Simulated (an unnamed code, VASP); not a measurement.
# Two plane-wave programs on P

INCAR

```
  PREC = Accurate
  ENCUT = 520
  EDIFF = 1E-6
  ISMEAR = 0
  SIGMA = 0.15
  LREAL = False
  LASPH = True
  NELM = 60
  ALGO = Normal
  ISIF = 2
  LWAVE = False
  LCHARG = False
  GGA = PS
  IVDW = 12
  NBANDS = 12
```

KPOINTS

```
Automatic mesh
0
Gamma
  24 24 24
```

File POSCAR:

```
P
1.0
    1.6966986841      0.9795894420      2.7775152918
   -1.6966986841      0.9795894420      2.7775152918
    0.0000000000     -1.9591788840      2.7775152918
P
2
Direct
    0.2412943680      0.2412943680      0.2412943680
    0.7587056320      0.7587056320      0.7587056320
```

Input for the unnamed code:

```yaml
crystal:
  lattice:
    - [1.6966986841, 0.979589442, 2.7775152918]
    - [-1.6966986841, 0.979589442, 2.7775152918]
    - [0.0, -1.959178884, 2.7775152918]
  atoms:
    - { symbol: P, position: [0.241294368, 0.241294368, 0.241294368] }
    - { symbol: P, position: [0.758705632, 0.758705632, 0.758705632] }
basis:
  ecutwfc: 420
kpoints:
  mp_grid: { grid: [24, 24, 24] }
hamiltonian:
  xc: pbesol
  dispersion: d3bj
scf:
  occupations: { method: gaussian, width: 0.15 }
output:
  forces: true
  stress: true
  eigenvalues: true
```

Alike in both runs: task single point; functional PBEsol; dispersion D3(BJ); k mesh 24 × 24 × 24; occupations gaussian, width 0.15 eV; no spin polarisation.

|  | VASP | unnamed code |
| --- | --- | --- |
| version | VASP 6.6.1 | unnamed code |
| potentials or method | VASP PAW PBE potentials, release 64 (P) | scalar-relativistic, plane waves, PAW |
| plane-wave cutoff (eV) | 520 | 420 |
| valence electrons in the cell | 10 | 10 |

VASP gave:

| Quantity | Value |
| --- | --- |
| gap on the k mesh at the Fermi level (eV) | none |
| pressure (GPa) | 0.1 |
| traceless stress, the component that is largest in VASP (GPa) | -0.21 |
| rms of the force components (eV/Å) | 0.005 |

Question: What did the unnamed code give for the same quantities?

Answer: gap on the k mesh at the Fermi level (eV): none; pressure (GPa): 0.0; traceless stress, the component that is largest in VASP (GPa): -0.23; rms of the force components (eV/Å): 0.017.

VASP's potentials were made for PBE, not for PBEsol. Atom by atom the forces differ by 0.012 eV/Å (rms over components). A gap of «none» marks a metal or a gap that the smearing closes.

Cost of the runs:

|  | unnamed code | VASP |
| --- | --- | --- |
| wall time | 7.2 s | not given |
| run on | 1 thread | 1 core |
| processor | AMD EPYC 9R45 (Zen 5) | Intel Xeon Platinum 8488C (Sapphire Rapids) |
| launch command | `dft run input.yaml --threads 1 --pin off --max-ram 2560MiB --backend cpu --events-out ev --progress --plain --runs-dir out` | `mpirun -np 1 vasp_std > vasp.out` |

Each time is that of a single run on a shared host, so it is rough. A time includes anything else that the run computed. The unnamed code was a development build. These times show the scale of the cost.
